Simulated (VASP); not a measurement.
# Si4IrPd (P-6m2) in VASP: single point with PBE

Aim: the single point of Si4IrPd with PBE.

Everything below comes from runs of VASP 6.6.1. Logs are shortened: lines on timing, memory, paths and dates and some standing lists are left out, and cuts for length are marked.

## (1) The cell of the first run

The structure is hexagonal, space group P-6m2 (No. 187). The conventional cell has a = 4.833 Å, b = 4.833 Å, c = 4.560 Å, α = 90.00°, β = 90.00°, γ = 120.00°. Si (site symmetry -6m2) has 6 Si at 2.67 Å and 3 Ir at 2.79 Å and 3 Pd at 2.79 Å within 3.5 Å. Si (site symmetry mm2) has 6 Si at 2.41 to 2.67 Å and 2 Pd at 2.68 Å and 4 Ir at 3.32 Å within 3.4 Å. Pd (site symmetry -6m2) has 9 Si at 2.68 to 2.79 Å and 3 Ir at 2.79 Å within 3.5 Å. Ir (site symmetry -6m2) has 15 Si at 2.79 to 3.32 Å and 3 Pd at 2.79 Å within 3.7 Å.

The cell was generated, and may not be a known phase.

## (2) Single point, PBE

Contents of INCAR:

```
SYSTEM = Si4IrPd
PREC     = Accurate       ! precision mode
ENCUT    = 500            ! plane-wave cutoff, eV
EDIFF    = 1E-6           ! SCF threshold, eV
ISMEAR   = 0              ! smearing method
SIGMA    = 0.2            ! smearing width, eV
LREAL    = .FALSE.        ! projectors in reciprocal space
LASPH    = .TRUE.         ! aspherical terms in the spheres
NELM     = 120            ! most SCF steps
ALGO     = Normal         ! electronic algorithm
ISIF     = 2              ! what is computed and relaxed
LWAVE    = .FALSE.        ! write WAVECAR
LCHARG   = .TRUE.         ! write CHGCAR
GGA      = PE             ! functional
LELF     = .TRUE.         ! ELF
LVHAR    = .TRUE.       
NBANDS   = 26             ! bands
GGA_COMPAT= .FALSE.
```

Contents of KPOINTS:

```
Automatic mesh
0
G
  4 4 4
  0 0 0
```

Contents of POSCAR:

```
Si4IrPd
1.0
    4.8327800260     -0.0000000027      0.0000000000
   -2.4163900107      4.1853102748      0.0000000000
    0.0000000000      0.0000000000      4.5601094905
Si Pd Ir
4 1 1
Direct
    0.3333333333      0.6666666667      0.0000000000
    0.1671742628      0.3343485256      0.5000000000
    0.6656514744      0.8328257372      0.5000000000
    0.1671742628      0.8328257372      0.5000000000
    0.0000000000      0.0000000000      0.0000000000
    0.6666666667      0.3333333333      0.0000000000
```

Potentials or basis: VASP PAW PBE potentials, release 64 (Si, Pd, Ir).

Run with:

```sh
cat potpaw_PBE.64/Si/POTCAR potpaw_PBE.64/Pd/POTCAR potpaw_PBE.64/Ir/POTCAR > POTCAR
mpirun -np 1 vasp_std > vasp.out
```

OUTCAR:

```text
SYSTEM = Si4IrPd
   PREC = Accurate
   ENCUT = 500
   EDIFF = 1E-6
   ISMEAR = 0
   LREAL = .FALSE.
   LASPH = .TRUE.
   NELM = 120
   ISIF = 2
   GGA = PE

 ion  position               nearest neighbor table
   1  0.333  0.667  0.000-   4 2.67   4 2.67   3 2.67   3 2.67   2 2.67   2 2.67   6 2.79   5 2.79
                             6 2.79   5 2.79   5 2.79   6 2.79
   2  0.167  0.334  0.500-   3 2.41   4 2.41   3 2.42   4 2.42   1 2.67   1 2.67   5 2.68   5 2.68

   3  0.666  0.833  0.500-   4 2.41   2 2.41   4 2.42   2 2.42   1 2.67   1 2.67   5 2.68   5 2.68

   4  0.167  0.833  0.500-   3 2.41   2 2.41   3 2.42   2 2.42   1 2.67   1 2.67   5 2.68   5 2.68

   5  0.000  0.000  0.000-   3 2.68   3 2.68   4 2.68   4 2.68   2 2.68   2 2.68   6 2.79   1 2.79
                             6 2.79   1 2.79   6 2.79   1 2.79
   6  0.667  0.333  0.000-   1 2.79   5 2.79   1 2.79   5 2.79   5 2.79   1 2.79

  LATTYP: Found a hexagonal cell.
 ALAT       =     4.8327800260
 C/A-ratio  =     0.9435789475

  Lattice vectors:

 A1 = (   4.8327800260,  -0.0000000027,   0.0000000000)
 A2 = (  -2.4163900107,   4.1853102748,   0.0000000000)
 A3 = (   0.0000000000,   0.0000000000,   4.5601094905)

Analysis of symmetry for initial positions (statically):
=====================================================================
 Subroutine PRICEL returns:
 Original cell was already a primitive cell.

 Routine SETGRP: Setting up the symmetry group for a
 hexagonal supercell.

 Subroutine GETGRP returns: Found 12 space group operations
 (whereof 12 operations were pure point group operations)
 out of a pool of 24 trial point group operations.

The static configuration has the point symmetry D_3h.

Analysis of symmetry for dynamics (positions and initial velocities):
=====================================================================
 Subroutine PRICEL returns:
 Original cell was already a primitive cell.

 Routine SETGRP: Setting up the symmetry group for a
 hexagonal supercell.

 Subroutine GETGRP returns: Found 12 space group operations
 (whereof 12 operations were pure point group operations)
 out of a pool of 24 trial point group operations.

The dynamic configuration has the point symmetry D_3h.

 Subroutine INISYM returns: Found 12 space group operations
 (whereof 12 operations are pure point group operations),
 and found     1 'primitive' translations

----------------------------------------------------------------------------------------

                                     Primitive cell

  volume of cell :      92.2359

  direct lattice vectors                    reciprocal lattice vectors
     4.832780026 -0.000000003  0.000000000     0.206920239  0.119465456  0.000000000
    -2.416390011  4.185310275  0.000000000     0.000000000  0.238930912  0.000000000
     0.000000000  0.000000000  4.560109491     0.000000000  0.000000000  0.219292980

  length of vectors
     4.832780026  4.832780026  4.560109491     0.238930912  0.238930912  0.219292980

  position of ions in fractional coordinates (direct lattice)
     0.333333333  0.666666667  0.000000000
     0.167174263  0.334348526  0.500000000
     0.665651474  0.832825737  0.500000000
     0.167174263  0.832825737  0.500000000
     0.000000000  0.000000000  0.000000000
     0.666666667  0.333333333  0.000000000

  ion indices of the primitive-cell ions
   primitive index   ion index
                 1           1
                 2           2
                 3           3
                 4           4
                 5           5
                 6           6

----------------------------------------------------------------------------------------

 KPOINTS: Automatic mesh

Automatic generation of k-mesh.
 Grid dimensions read from file:
 generate k-points for:    4    4    4

 Generating k-lattice:

  Cartesian coordinates                     Fractional coordinates (reciprocal lattice)
     0.051730060  0.029866364  0.000000000     0.250000000  0.000000000  0.000000000
     0.000000000  0.059732728  0.000000000     0.000000000  0.250000000  0.000000000
     0.000000000  0.000000000  0.054823245     0.000000000  0.000000000  0.250000000

  Length of vectors
     0.059732728  0.059732728  0.054823245

  Shift w.r.t. Gamma in fractional coordinates (k-lattice)
     0.000000000  0.000000000  0.000000000

 Subroutine IBZKPT returns following result:
 ===========================================

 Found     12 irreducible k-points:

 Following reciprocal coordinates:
            Coordinates               Weight
  0.000000  0.000000  0.000000      1.000000
  0.250000  0.000000  0.000000      6.000000
  0.500000  0.000000  0.000000      3.000000
  0.250000  0.250000  0.000000      6.000000
  0.000000  0.000000  0.250000      2.000000
  0.250000  0.000000  0.250000     12.000000
  0.500000  0.000000  0.250000      6.000000
  0.250000  0.250000  0.250000     12.000000
  0.000000  0.000000  0.500000      1.000000
  0.250000  0.000000  0.500000      6.000000
  0.500000  0.000000  0.500000      3.000000
  0.250000  0.250000  0.500000      6.000000
   k-points           NKPTS =     12   k-points in BZ     NKDIM =     12   number of bands    NBANDS=     26
   number of dos      NEDOS =    301   number of ions     NIONS =      6
   total plane-waves  NPLWV =  46656
   dimension x,y,z NGX =    36 NGY =   36 NGZ =   36
   dimension x,y,z NGXF=    72 NGYF=   72 NGZF=   72
   ions per type =               4   1   1
   NGX,Y,Z   is equivalent  to a cutoff of  12.38, 12.38, 13.12 a.u.
   NGXF,Y,Z  is equivalent  to a cutoff of  24.77, 24.77, 26.25 a.u.
 SYSTEM =  Si4IrPd
   PREC   = accura    normal or accurate (medium, high low for compatibility)
   ISTART =      0    job   : 0-new  1-cont  2-samecut
   ICHARG =      2    charge: 1-file 2-atom 10-const
   ISPIN  =      1    spin polarized calculation?
   LNONCOLLINEAR =      F non collinear calculations
   LSORBIT =      F    spin-orbit coupling
   LASPH  =      T    aspherical Exc in radial PAW
   ENCUT  =  500.0 eV  36.75 Ry    6.06 a.u.   8.81  8.81  8.31*2*pi/ulx,y,z
   NELM   =    120;   NELMIN=  2; NELMDL= -5     # of ELM steps
   EDIFF  = 0.1E-05   stopping-criterion for ELM
   LREAL  =      F    real-space projection
   EDIFFG = 0.1E-04   stopping-criterion for IOM
   NSW    =      0    number of steps for IOM
   IBRION =     -1    ionic relax: 0-MD 1-quasi-New 2-CG
   NFREE  =      0    steps in history (QN), initial steepest desc. (CG)
   ISIF   =      2    stress and relaxation
   ISYM   =      2    0-nonsym 1-usesym 2-fastsym
   POTIM  = 0.5000    time-step for ionic-motion
   TEBEG  =    0.0;   TEEND  =   0.0 temperature during run
   PSTRESS=    0.0 pullay stress
   NELECT =      35.0000    total number of electrons
   NUPDOWN=      -1.0000    fix difference up-down
   EMIN   =  10.00;   EMAX   =-10.00  energy-range for DOS
   EFERMI =   0.00;   METHOD = LEGACY
   ISMEAR =     0;   SIGMA  =   0.20  broadening in eV -4-tet -1-fermi 0-gaus
   EFERMI_NEDOS =   21; number of points for ismear=-14 and -15
   IALGO  =     38    algorithm
   IMIX   =      4    mixing-type and parameters
     AMIX     =   0.40;   BMIX     =  1.00
     AMIX_MAG =   1.60;   BMIX_MAG =  1.00
  volume/ion in A,a.u.               =      15.37       103.74
  Fermi-wavevector in a.u.,A,eV,Ry     =   1.185216  2.239734 19.112609  1.404737
  Thomas-Fermi vector in A             =   2.321414
   LORBIT       =      0    0 simple, 1 ext, 2 COOP (PROOUT), +10 PAW based schemes
   GGA     = PE    functional components
   LHFCALC =     F    Hartree Fock is set to
   AEXX    =    0.0000 exact exchange contribution
   IVDW    =     0    specifies the selected vdW correction
   LEPSILON=     F    determine dielectric tensor
   LRPA    =     F    only Hartree local field effects (RPA)
 non-spin polarized calculation
 Gauss-broadening in eV      SIGMA  =   0.20
  energy-cutoff  :      500.00
  volume of cell :       92.24
 maximum number of plane-waves:      2372
 NGX is ok and might be reduce to    36

 number of electron      35.0000004 magnetization

 Free energy of the ion-electron system (eV)
  ---------------------------------------------------
  ext. energy  EPLUGINS =         0.00000000
  ---------------------------------------------------
  free energy    TOTEN  =       -32.46606425 eV

  energy without entropy =      -32.29977911  energy(sigma->0) =      -32.38292168

 E-fermi :   8.9827     XC(G=0): -11.6077

 val. band max:        8.9671840172   @ k =   0.2500   0.2500   0.2500
 cond. band min:       8.9846455998   @ k =   0.5000   0.0000   0.0000
 fundamental gap:      0.0174615825
 Fermi energy:         8.9827443625

 k-point     1 :       0.0000    0.0000    0.0000
  band No.  band energies     occupation
      1      -4.2520      2.00000
      2       0.7451      2.00000
      3       2.9495      2.00000
      4       2.9495      2.00000
      5       3.2321      2.00000
      6       3.3944      2.00000
[... 18 lines left out ...]
     25      14.0538      0.00000
     26      14.3942      0.00000

 k-point     2 :       0.2500    0.0000    0.0000
  band No.  band energies     occupation
      1      -3.8170      2.00000
      2      -0.3043      2.00000
      3       2.5451      2.00000
      4       2.7713      2.00000
      5       3.3475      2.00000
      6       3.7083      2.00000
[... 18 lines left out ...]
     25      14.3183      0.00000
     26      15.2936      0.00000

 k-point     3 :       0.5000    0.0000    0.0000
  band No.  band energies     occupation
      1      -3.0301      2.00000
      2      -1.6036      2.00000
      3       2.5017      2.00000
      4       2.5990      2.00000
      5       3.2651      2.00000
      6       3.8626      2.00000
[... 18 lines left out ...]
     25      12.7257      0.00000
     26      13.9174      0.00000

 k-point     4 :       0.2500    0.2500    0.0000
  band No.  band energies     occupation
      1      -3.0916      2.00000
      2      -1.3952      2.00000
      3       1.4307      2.00000
      4       3.2382      2.00000
      5       3.3836      2.00000
      6       3.9948      2.00000
[... 18 lines left out ...]
     25      14.6356      0.00000
     26      15.8139      0.00000

 k-point     5 :       0.0000    0.0000    0.2500
  band No.  band energies     occupation
      1      -3.8786      2.00000
      2      -0.0222      2.00000
      3       1.9626      2.00000
      4       3.1736      2.00000
      5       3.1736      2.00000
      6       4.2027      2.00000
[... 18 lines left out ...]
     25      14.1477      0.00000
     26      15.1671      0.00000

 k-point     6 :       0.2500    0.0000    0.2500
  band No.  band energies     occupation
      1      -3.4585      2.00000
      2      -0.1190      2.00000
      3       0.8134      2.00000
      4       2.7805      2.00000
      5       3.2798      2.00000
      6       4.0602      2.00000
[... 79 lines left out ...]
 k-point     9 :       0.0000    0.0000    0.5000
  band No.  band energies     occupation
      1      -3.2727      2.00000
      2      -1.2342      2.00000
      3       2.3891      2.00000
      4       3.4078      2.00000
      5       3.4078      2.00000
      6       4.1035      2.00000
[... 18 lines left out ...]
     25      12.3746      0.00000
     26      14.5697      0.00000

 k-point    10 :       0.2500    0.0000    0.5000
  band No.  band energies     occupation
      1      -2.8868      2.00000
      2      -0.8205      2.00000
      3       0.6428      2.00000
      4       2.7578      2.00000
      5       3.1844      2.00000
      6       3.8507      2.00000
[... 18 lines left out ...]
     25      13.5377      0.00000
     26      15.5401      0.00000

 k-point    11 :       0.5000    0.0000    0.5000
  band No.  band energies     occupation
      1      -2.1766      2.00000
      2      -0.7585      2.00000
      3      -0.2809      2.00000
      4       2.3758      2.00000
      5       2.5644      2.00000
      6       3.9538      2.00000
[... 18 lines left out ...]
     25      14.7134      0.00000
     26      15.2798      0.00000

 k-point    12 :       0.2500    0.2500    0.5000
  band No.  band energies     occupation
      1      -2.2096      2.00000
      2      -0.6288      2.00000
      3      -0.3270      2.00000
      4       1.9290      2.00000
      5       2.8412      2.00000
      6       4.2136      2.00000
[... 18 lines left out ...]
     25      15.1799      0.00000
     26      15.2921      0.00000

------------------------ aborting loop because EDIFF is reached ----------------------------------------

  FORCE on cell =-STRESS in cart. coord.  units (eV):
  Direction    XX          YY          ZZ          XY          YZ          ZX
  --------------------------------------------------------------------------------------
  -------------------------------------------------------------------------------------
  Total        0.0219545      0.0219545      0.3776361     -0.0000000      0.0000000     -0.0000000
  in kB        0.3813600      0.3813600      6.5597031     -0.0000000      0.0000000     -0.0000000
  external PRESSURE =       2.4408077 kB  Pullay stress =       0.0000000 kB

 VOLUME and BASIS-vectors are now :
 -----------------------------------------------------------------------------
  energy-cutoff  :      500.00
  volume of cell :       92.24
      direct lattice vectors                 reciprocal lattice vectors
     4.832780026 -0.000000003  0.000000000     0.206920239  0.119465456  0.000000000
    -2.416390011  4.185310275  0.000000000     0.000000000  0.238930912  0.000000000
     0.000000000  0.000000000  4.560109491     0.000000000  0.000000000  0.219292980

 POSITION                                       TOTAL-FORCE (eV/Angst)
 -----------------------------------------------------------------------------------
      0.00000      2.79021      0.00000        -0.000000      0.000000     -0.000000
      0.00000      1.39935      2.28005        -0.000000     -0.011441      0.000000
      1.20452      3.48563      2.28005         0.009908      0.005720     -0.000000
     -1.20452      3.48563      2.28005        -0.009908      0.005720     -0.000000
      0.00000      0.00000      0.00000        -0.000000      0.000000     -0.000000
      2.41639      1.39510      0.00000        -0.000000      0.000000     -0.000000
 -----------------------------------------------------------------------------------
    total drift:                               -0.000000      0.000000      0.000000

  FREE ENERGIE OF THE ION-ELECTRON SYSTEM (eV)
  ---------------------------------------------------
  free  energy   TOTEN  =       -32.4660642518 eV

  energy  without entropy=      -32.2997791098  energy(sigma->0) =      -32.38292168
```

Wall time 28 s (1 thread of Intel Xeon (Emerald Rapids), shared host); peak memory 0.21 GiB.

What came out:

| Item | Value |
| --- | --- |
| Free energy | -32.4661 eV |
| Pressure | 0.2 GPa |
| Largest force | 0.011 eV/Å |
| Band gap on the k mesh | zero (an odd number of electrons rules out a gap without spin polarisation) |

Forces on the atoms (eV/Å):
```
Si   0.000  0.000  0.000
Si   0.000 -0.011  0.000
Si   0.010  0.006  0.000
Si  -0.010  0.006  0.000
Pd   0.000  0.000  0.000
Ir   0.000  0.000  0.000
```

Stress tensor (GPa, compression positive):
```
0.04 0.00 0.00
0.00 0.04 0.00
0.00 0.00 0.66
```

Caveat: the k points lie up to 0.38 Å⁻¹ apart, too coarse for converged energies and pressures of a metal; spin-orbit coupling is left out, which moves the levels of the heavy elements; an odd number of electrons without spin polarisation forces a metal; a magnetic or distorted state may lie lower.
